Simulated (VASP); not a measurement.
# MgO2 (I4/mcm) in VASP: notebook

Runs on MgO2. Level: PBE. Tasks: single point, relaxation of cell and atoms, relaxation of shape and atoms at fixed volume.

Everything below comes from runs of VASP 6.6.1. Logs are shortened: lines on timing, memory, paths and dates and some standing lists are left out, and cuts for length are marked.

## 1. The cell of the first run

The structure is tetragonal, space group I4/mcm (No. 140). Conventional cell: a = 4.431 Å, b = 4.431 Å, c = 5.464 Å, α = 90.00°, β = 90.00°, γ = 90.00°. Within 3.0 Å of Mg (site symmetry 422) lie 8 O at 2.23 Å and 2 Mg at 2.73 Å. O (site symmetry m2m) has 1 O at 1.50 Å within 2.0 Å.

## 2. Single point, PBE

The input, INCAR:

```
PREC     = Accurate       # precision mode
ENCUT    = 520            # plane-wave cutoff, eV
EDIFF    = 1E-6           # SCF threshold, eV
ISMEAR   = 0              # smearing method
SIGMA    = 0.02           # smearing width, eV
LREAL    = False          # projectors in reciprocal space
LASPH    = True           # aspherical terms in the spheres
NELM     = 100            # most SCF steps
ALGO     = Normal         # electronic algorithm
ISIF     = 2              # what is computed and relaxed
LWAVE    = False          # write WAVECAR
LCHARG   = True           # write CHGCAR
GGA      = PE             # functional
LELF     = True           # ELF
LVHAR    = True         
NBANDS   = 23             # bands
```

The input, KPOINTS:

```
regular mesh
0
Gamma
  8 8 8
```

The input, POSCAR:

```
MgO2
1.0
   -2.2152601511      2.2152601511      2.7319666774
    2.2152601511     -2.2152601511      2.7319666774
    2.2152601511      2.2152601511     -2.7319666774
Mg O
2 4
Direct
    0.2500000000      0.2500000000      0.0000000000
    0.7500000000      0.7500000000      0.0000000000
    0.1196743125      0.6196743125      0.7393486249
    0.6196743125      0.8803256875      0.5000000000
    0.8803256875      0.3803256875      0.2606513751
    0.3803256875      0.1196743125      0.5000000000
```

Potentials or basis: VASP PAW PBE potentials, release 64 (Mg, O).

Command:

```
$ cat potpaw_PBE.64/Mg/POTCAR potpaw_PBE.64/O/POTCAR > POTCAR
$ mpirun -np 1 vasp_std > vasp.out
```

OUTCAR:

```text
PREC = Accurate
   ENCUT = 520
   EDIFF = 1E-6
   ISMEAR = 0
   LREAL = False
   LASPH = True
   NELM = 100
   ISIF = 2
   GGA = PE

 ion  position               nearest neighbor table
   1  0.250  0.250  0.000-   5 2.23   3 2.23   6 2.23   6 2.23   4 2.23   4 2.23   3 2.23   5 2.23
                             2 2.73   2 2.73   2 3.13   2 3.13   2 3.13   2 3.13
   2  0.750  0.750  0.000-   5 2.23   3 2.23   4 2.23   4 2.23   6 2.23   6 2.23   5 2.23   3 2.23
                             1 2.73   1 2.73   1 3.13   1 3.13   1 3.13   1 3.13
   3  0.120  0.620  0.739-   5 1.50   1 2.23   2 2.23   2 2.23   1 2.23
   4  0.620  0.880  0.500-   6 1.50   2 2.23   1 2.23   2 2.23   1 2.23
   5  0.880  0.380  0.261-   3 1.50   2 2.23   1 2.23   2 2.23   1 2.23
   6  0.380  0.120  0.500-   4 1.50   1 2.23   2 2.23   1 2.23   2 2.23

  LATTYP: Found a body centered tetragonal cell.
 ALAT       =     4.4305203022
 C/A-ratio  =     1.2332486891

  Lattice vectors:

 A1 = (  -2.2152601511,   2.2152601511,   2.7319666774)
 A2 = (   2.2152601511,  -2.2152601511,   2.7319666774)
 A3 = (   2.2152601511,   2.2152601511,  -2.7319666774)

Analysis of symmetry for initial positions (statically):
=====================================================================
 Subroutine PRICEL returns:
 Original cell was already a primitive cell.

 Routine SETGRP: Setting up the symmetry group for a
 body centered tetragonal supercell.

 Subroutine GETGRP returns: Found 16 space group operations
 (whereof  8 operations were pure point group operations)
 out of a pool of 16 trial point group operations.

The static configuration has the point symmetry C_4h.
 The point group associated with its full space group is D_4h.

Analysis of symmetry for dynamics (positions and initial velocities):
=====================================================================
 Subroutine PRICEL returns:
 Original cell was already a primitive cell.

 Routine SETGRP: Setting up the symmetry group for a
 body centered tetragonal supercell.

 Subroutine GETGRP returns: Found 16 space group operations
 (whereof  8 operations were pure point group operations)
 out of a pool of 16 trial point group operations.

The dynamic configuration has the point symmetry C_4h.
 The point group associated with its full space group is D_4h.

 Subroutine INISYM returns: Found 16 space group operations
 (whereof  8 operations are pure point group operations),
 and found     1 'primitive' translations

----------------------------------------------------------------------------------------

                                     Primitive cell

  volume of cell :      53.6272

  direct lattice vectors                    reciprocal lattice vectors
    -2.215260151  2.215260151  2.731966677     0.000000000  0.225707125  0.183018338
     2.215260151 -2.215260151  2.731966677     0.225707125  0.000000000  0.183018338
     2.215260151  2.215260151 -2.731966677     0.225707125  0.225707125  0.000000000

  length of vectors
     4.156729123  4.156729123  4.156729123     0.290584615  0.290584615  0.319198077

  position of ions in fractional coordinates (direct lattice)
     0.250000000  0.250000000  0.000000000
     0.750000000  0.750000000  0.000000000
     0.119674313  0.619674313  0.739348625
     0.619674313  0.880325687  0.500000000
     0.880325687  0.380325687  0.260651375
     0.380325687  0.119674313  0.500000000

  ion indices of the primitive-cell ions
   primitive index   ion index
                 1           1
                 2           2
                 3           3
                 4           4
                 5           5
                 6           6

----------------------------------------------------------------------------------------

 KPOINTS: regular mesh

Automatic generation of k-mesh.
 Grid dimensions read from file:
 generate k-points for:    8    8    8

 Generating k-lattice:

  Cartesian coordinates                     Fractional coordinates (reciprocal lattice)
     0.000000000  0.028213391  0.022877292     0.125000000  0.000000000  0.000000000
     0.028213391  0.000000000  0.022877292     0.000000000  0.125000000  0.000000000
     0.028213391  0.028213391  0.000000000     0.000000000  0.000000000  0.125000000

  Length of vectors
     0.036323077  0.036323077  0.039899760

  Shift w.r.t. Gamma in fractional coordinates (k-lattice)
     0.000000000  0.000000000  0.000000000

 Subroutine IBZKPT returns following result:
 ===========================================

 Found     59 irreducible k-points:

 Following reciprocal coordinates:
            Coordinates               Weight
  0.000000  0.000000  0.000000      1.000000
  0.125000  0.000000 -0.000000      8.000000
  0.250000  0.000000 -0.000000      8.000000
  0.375000  0.000000  0.000000      8.000000
  0.500000  0.000000 -0.000000      4.000000
  0.125000  0.125000 -0.000000      8.000000
[... 16 lines left out ...]
  0.250000  0.125000  0.125000     16.000000
  0.375000  0.125000  0.125000      8.000000
 [... further k-points ...]
   k-points           NKPTS =     59   k-points in BZ     NKDIM =     59   number of bands    NBANDS=     23
   number of dos      NEDOS =    301   number of ions     NIONS =      6
   total plane-waves  NPLWV =  32768
   dimension x,y,z NGX =    32 NGY =   32 NGZ =   32
   dimension x,y,z NGXF=    64 NGYF=   64 NGZF=   64
   ions per type =               2   4
   NGX,Y,Z   is equivalent  to a cutoff of  12.80, 12.80, 12.80 a.u.
   NGXF,Y,Z  is equivalent  to a cutoff of  25.60, 25.60, 25.60 a.u.
 SYSTEM =  unknown system
   PREC   = accura    normal or accurate (medium, high low for compatibility)
   ISTART =      0    job   : 0-new  1-cont  2-samecut
   ICHARG =      2    charge: 1-file 2-atom 10-const
   ISPIN  =      1    spin polarized calculation?
   LNONCOLLINEAR =      F non collinear calculations
   LSORBIT =      F    spin-orbit coupling
   LASPH  =      T    aspherical Exc in radial PAW
   ENCUT  =  520.0 eV  38.22 Ry    6.18 a.u.   7.73  7.73  7.73*2*pi/ulx,y,z
   NELM   =    100;   NELMIN=  2; NELMDL= -5     # of ELM steps
   EDIFF  = 0.1E-05   stopping-criterion for ELM
   LREAL  =      F    real-space projection
   EDIFFG = 0.1E-04   stopping-criterion for IOM
   NSW    =      0    number of steps for IOM
   IBRION =     -1    ionic relax: 0-MD 1-quasi-New 2-CG
   NFREE  =      0    steps in history (QN), initial steepest desc. (CG)
   ISIF   =      2    stress and relaxation
   ISYM   =      2    0-nonsym 1-usesym 2-fastsym
   POTIM  = 0.5000    time-step for ionic-motion
   TEBEG  =    0.0;   TEEND  =   0.0 temperature during run
   PSTRESS=    0.0 pullay stress
   NELECT =      28.0000    total number of electrons
   NUPDOWN=      -1.0000    fix difference up-down
   EMIN   =  10.00;   EMAX   =-10.00  energy-range for DOS
   EFERMI =   0.00;   METHOD = LEGACY
   ISMEAR =     0;   SIGMA  =   0.02  broadening in eV -4-tet -1-fermi 0-gaus
   EFERMI_NEDOS =   21; number of points for ismear=-14 and -15
   IALGO  =     38    algorithm
   IMIX   =      4    mixing-type and parameters
     AMIX     =   0.40;   BMIX     =  1.00
     AMIX_MAG =   1.60;   BMIX_MAG =  1.00
  volume/ion in A,a.u.               =       8.94        60.32
  Fermi-wavevector in a.u.,A,eV,Ry     =   1.318254  2.491140 23.644131  1.737795
  Thomas-Fermi vector in A             =   2.448237
   LORBIT       =      0    0 simple, 1 ext, 2 COOP (PROOUT), +10 PAW based schemes
   GGA     = PE    functional components
   LHFCALC =     F    Hartree Fock is set to
   AEXX    =    0.0000 exact exchange contribution
   IVDW    =     0    specifies the selected vdW correction
   LEPSILON=     F    determine dielectric tensor
   LRPA    =     F    only Hartree local field effects (RPA)
 non-spin polarized calculation
 Gauss-broadening in eV      SIGMA  =   0.02
  energy-cutoff  :      520.00
  volume of cell :       53.63
 maximum number of plane-waves:      1460
   NGX = 15   NGY = 15   NGZ = 15

 number of electron      27.9999992 magnetization

 Free energy of the ion-electron system (eV)
  ---------------------------------------------------
  ext. energy  EPLUGINS =         0.00000000
  ---------------------------------------------------
  free energy    TOTEN  =       -31.79188409 eV

  energy without entropy =      -31.79188409  energy(sigma->0) =      -31.79188409

 E-fermi :   4.9111     XC(G=0): -11.1832

 val. band max:        4.7960522804   @ k =   0.5000   0.5000   0.5000
 cond. band min:       7.4898393808   @ k =  -0.2500   0.2500   0.0000
 fundamental gap:      2.6937871004
 Fermi energy:         4.9111362316

 k-point     1 :       0.0000    0.0000    0.0000
  band No.  band energies     occupation
      1     -17.6700      2.00000
      2     -15.9579      2.00000
      3     -10.8794      2.00000
      4     -10.8794      2.00000
      5      -2.4280      2.00000
      6      -2.0565      2.00000
[... 15 lines left out ...]
     22      17.0345      0.00000
     23      17.4826      0.00000

 k-point     2 :       0.1250    0.0000   -0.0000
  band No.  band energies     occupation
      1     -17.6030      2.00000
      2     -16.0216      2.00000
      3     -10.8972      2.00000
      4     -10.8946      2.00000
      5      -2.6018      2.00000
      6      -2.2454      2.00000
[... 15 lines left out ...]
     22      16.9285      0.00000
     23      17.3155      0.00000

 k-point     3 :       0.2500    0.0000   -0.0000
  band No.  band energies     occupation
      1     -17.4128      2.00000
      2     -16.2026      2.00000
      3     -10.9394      2.00000
      4     -10.9334      2.00000
      5      -2.8969      2.00000
      6      -2.5959      2.00000
[... 15 lines left out ...]
     22      16.6912      0.00000
     23      17.2862      0.00000

 k-point     4 :       0.3750    0.0000    0.0000
  band No.  band energies     occupation
      1     -17.1303      2.00000
      2     -16.4754      2.00000
      3     -10.9805      2.00000
      4     -10.9755      2.00000
      5      -3.0810      2.00000
      6      -2.9033      2.00000
[... 15 lines left out ...]
     22      16.1465      0.00000
     23      17.7740      0.00000

 k-point     5 :       0.5000    0.0000   -0.0000
  band No.  band energies     occupation
      1     -16.8006      2.00000
      2     -16.8006      2.00000
      3     -10.9955      2.00000
      4     -10.9955      2.00000
      5      -3.0812      2.00000
      6      -3.0812      2.00000
[... 15 lines left out ...]
     22      15.7101      0.00000
     23      18.4991      0.00000

 k-point     6 :       0.1250    0.1250   -0.0000
  band No.  band energies     occupation
      1     -17.4985      2.00000
      2     -16.1106      2.00000
      3     -10.9484      2.00000
      4     -10.9211      2.00000
      5      -2.8053      2.00000
      6      -2.1026      2.00000
[... 15 lines left out ...]
     22      17.0106      0.00000
     23      17.1860      0.00000

 k-point     7 :       0.2500    0.1250    0.0000
  band No.  band energies     occupation
      1     -17.2864      2.00000
      2     -16.3035      2.00000
      3     -11.0206      2.00000
      4     -10.9627      2.00000
      5      -3.0165      2.00000
      6      -2.2797      2.00000
[... 353 lines left out ...]
     22      16.1452      0.00000
     23      19.5272      0.00000

 k-point    21 :       0.5000    0.5000   -0.0000
  band No.  band energies     occupation
      1     -16.9637      2.00000
      2     -16.4951      2.00000
      3     -11.4895      2.00000
      4     -11.0200      2.00000
      5      -1.9066      2.00000
      6      -1.7904      2.00000
[... 15 lines left out ...]
     22      16.0639      0.00000
     23      19.6234      0.00000

 k-point    22 :       0.1250    0.1250    0.1250
  band No.  band energies     occupation
      1     -17.2722      2.00000
      2     -16.3138      2.00000
      3     -11.0264      2.00000
      4     -11.0084      2.00000
      5      -3.0649      2.00000
      6      -2.0200      2.00000
[... 15 lines left out ...]
     22      16.4338      0.00000
     23      18.0097      0.00000

 k-point    23 :       0.2500    0.1250    0.1250
  band No.  band energies     occupation
      1     -17.0358      2.00000
      2     -16.5173      2.00000
      3     -11.1040      2.00000
      4     -11.0901      2.00000
      5      -2.9059      2.00000
      6      -2.2090      2.00000
[... 15 lines left out ...]
     22      15.7791      0.00000
     23      18.9254      0.00000

 k-point    24 :       0.3750    0.1250    0.1250
  band No.  band energies     occupation
      1     -16.7697      2.00000
      2     -16.7697      2.00000
      3     -11.1302      2.00000
      4     -11.1302      2.00000
      5      -2.5965      2.00000
      6      -2.5965      2.00000
[... 15 lines left out ...]
     22      15.5469      0.00000
     23      19.5551      0.00000

 [... further k-points ...]
[... 5 lines left out ...]
  --------------------------------------------------------------------------------------
  -------------------------------------------------------------------------------------
  Total       -0.0343092     -0.0343092     -0.3053421      0.0000000      0.0000000      0.0000000
  in kB       -1.0250305     -1.0250305     -9.1224685      0.0000000      0.0000000      0.0000000
  external PRESSURE =      -3.7241765 kB  Pullay stress =       0.0000000 kB

 VOLUME and BASIS-vectors are now :
 -----------------------------------------------------------------------------
  energy-cutoff  :      520.00
  volume of cell :       53.63
      direct lattice vectors                 reciprocal lattice vectors
    -2.215260151  2.215260151  2.731966677     0.000000000  0.225707125  0.183018338
     2.215260151 -2.215260151  2.731966677     0.225707125  0.000000000  0.183018338
     2.215260151  2.215260151 -2.731966677     0.225707125  0.225707125  0.000000000

 POSITION                                       TOTAL-FORCE (eV/Angst)
 -----------------------------------------------------------------------------------
      0.00000      0.00000      1.36598        -0.000000      0.000000     -0.000000
      0.00000      0.00000      4.09795        -0.000000      0.000000     -0.000000
      2.74548      0.53022      0.00000         0.120321      0.120321     -0.000000
      1.68504      0.53022      2.73197        -0.120321      0.120321     -0.000000
     -0.53022      1.68504      2.73197        -0.120321     -0.120321      0.000000
      0.53022      1.68504      0.00000         0.120321     -0.120321     -0.000000
 -----------------------------------------------------------------------------------
    total drift:                                0.000000     -0.000000      0.000000

  FREE ENERGIE OF THE ION-ELECTRON SYSTEM (eV)
  ---------------------------------------------------
  free  energy   TOTEN  =       -31.7918840899 eV

  energy  without entropy=      -31.7918840899  energy(sigma->0) =      -31.79188409
```

Run time: 60 s. Hardware: 1 thread of Intel Xeon Platinum 8259CL at 2.50GHz (Skylake/Cascade Lake), shared host; peak memory 0.21 GiB.

What came out:

* Free energy: -31.7919 eV
* Pressure: -0.4 GPa
* Largest force: 0.170 eV/Å
* Band gap on the k mesh: 2.69 eV, indirect (least direct gap 3.57 eV)

Forces in eV/Å, atoms in the order of the input:
```
Mg   0.000  0.000  0.000
Mg   0.000  0.000  0.000
O    0.120  0.120  0.000
O   -0.120  0.120  0.000
O   -0.120 -0.120  0.000
O    0.120 -0.120  0.000
```

A k mesh can miss the band edges. As with any semilocal functional, this PBE gap is likely too small.

## 3. Relaxation of cell and atoms, PBE

The input, INCAR:

```
SYSTEM = MgO2
PREC = Accurate
ENCUT = 600
EDIFF = 1E-6
ISMEAR = 0
SIGMA = 0.02
LREAL = .False.
LASPH = .True.
NELM = 100
ALGO = Normal
ISIF = 3
LWAVE = .False.
LCHARG = .False.
GGA = PE
IBRION = 2
NSW = 100
EDIFFG = -0.005
```

The input, KPOINTS:

```
Automatic mesh
0
Gamma
  8 8 8
  0 0 0
```

The input, POSCAR:

```
MgO2
1.0
   -2.2157153396      2.2157153396      2.7308077138
    2.2157153396     -2.2157153396      2.7308077138
    2.2157153396      2.2157153396     -2.7308077138
Mg O
2 4
Direct
    0.2500000000      0.2500000000      0.0000000000
    0.7500000000      0.7500000000      0.0000000000
    0.1195632114      0.6195632114      0.7391264228
    0.6195632114      0.8804367886      0.5000000000
    0.8804367886      0.3804367886      0.2608735772
    0.3804367886      0.1195632114      0.5000000000
```

Potentials or basis: VASP PAW PBE potentials, release 64 (Mg, O).

Command:

```
$ cat potpaw_PBE.64/Mg/POTCAR potpaw_PBE.64/O/POTCAR > POTCAR
$ mpirun -np 1 vasp_std > vasp.out
```

Wall time 3.8 min (1 thread of Intel Xeon Platinum 8259CL at 2.50GHz (Skylake/Cascade Lake), shared host); peak memory 0.25 GiB.

Results (log left out):

```yaml
Free_energy: -31.8041 eV
Relaxed_volume: 8.88 Å³/atom
Relaxed_cell: a = 4.148 Å, b = 4.148 Å, c = 4.148 Å, α = 115.56°, β = 115.56°, γ = 97.88°
Space_group_after_relaxing_to_0.05_Å: I4/mcm (No. 140)
Energy_gained_by_relaxing: 0.4 meV/atom
Ionic_steps: 5
Pressure_after_relaxing: 0.0 GPa
Largest_force_after_relaxing: 0.004 eV/Å
Band_gap_on_the_k_mesh: 2.65 eV, indirect (least direct gap 3.51 eV)
```

Forces on the atoms (eV/Å):
```
Mg   0.000  0.000  0.000
Mg   0.000  0.000  0.000
O   -0.003 -0.003  0.000
O    0.003 -0.003  0.000
O    0.003  0.003  0.000
O   -0.003  0.003  0.000
```

The path:
| step | energy change (eV) | largest force (eV/Å) | pressure (GPa) | volume (Å³) |
| --- | --- | --- | --- | --- |
| 1 | 0.0000 | 0.1802 | -0.57 | 53.63 |
| 2 | -0.0012 | 0.1542 | -0.48 | 53.38 |
| 3 | -0.0022 | 0.0213 | -0.57 | 53.48 |
| 4 | -0.0025 | 0.0014 | 0.21 | 53.22 |
| 5 | -0.0025 | 0.0044 | -0.01 | 53.29 |

Final structure:
```
Mg O
1.0
    -2.21135    2.21135    2.72442
     2.21135   -2.21135    2.72442
     2.21135    2.21135   -2.72442
Mg O
2 4
Direct
  0.25000 0.25000 0.00000
  0.75000 0.75000 0.00000
  0.12041 0.62041 0.74083
  0.62041 0.87959 0.50000
  0.87959 0.37959 0.25917
  0.37959 0.12041 0.50000
```

Levels at points of the mesh, in eV from the valence-band top:
```tsv
k point	band 11	band 12	band 13	band 14	band 15	band 16	band 17	band 18
(0.00, 0.00, 0.00)	-4.02	-2.62	-2.62	-0.26	3.96	3.96	4.61	9.46
(0.50, 0.00, 0.00)	-1.98	-1.98	-1.71	-1.71	2.92	2.92	7.72	7.72
(0.50, 0.50, 0.00)	-3.13	-1.90	-1.62	-1.19	3.48	3.86	7.52	7.56
(0.50, 0.50, 0.50)	-3.38	-1.21	-1.21	0.00	3.69	3.69	8.89	9.31
```

A k mesh can miss the band edges.

(Part 1 of 2 ends here.)
